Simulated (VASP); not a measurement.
A run of VASP 6.6.1 is set up as follows.

The input INCAR:

```
  PREC = Accurate
  ENCUT = 500
  EDIFF = 1E-6
  ISMEAR = 0
  SIGMA = 0.02
  LREAL = F
  LASPH = T
  NELM = 120
  ALGO = Normal
  ISIF = 2
  LWAVE = F
  LCHARG = F
  GGA = PS
  NBANDS = 15
  GGA_COMPAT = F
```

File KPOINTS:

```
Automatic mesh
0
Gamma
  6 6 6
```

The input POSCAR:

```
CsBr
1.0
    4.4513752052      0.0000000000      0.0000000000
    0.0000000000      4.4513752052      0.0000000000
    0.0000000000      0.0000000000      4.4513752052
Cs Br
1 1
Direct
    0.0000000000      0.0000000000      0.0000000000
    0.5000000000      0.5000000000      0.5000000000
```

Potentials or basis: VASP PAW PBE potentials, release 64 (Cs_sv, Br).

The run is started by

```bash
$ cat potpaw_PBE.64/Cs_sv/POTCAR potpaw_PBE.64/Br/POTCAR > POTCAR
$ mpirun -np 1 vasp_std > vasp.out
```

Q: What does it give for the band gap on the k mesh?

A: 3.93 eV (least direct gap 3.96 eV).

Q: Predict the pressure.

A: -1.5 GPa.

Caveat: the cell differs from its parent crystal (I replaced by Br, lengths x 0.970, strained); the PAW data sets were made with another functional, which shifts forces and pressure a little; spin-orbit coupling is left out, which moves the levels of the heavy elements. A k mesh can miss the band edges.

Run time: the PBEsol single point behind this (2 atoms in its input) needed 24 s of wall time on one MPI rank of Intel Xeon 8259CL. The host was shared, so the time is rough.
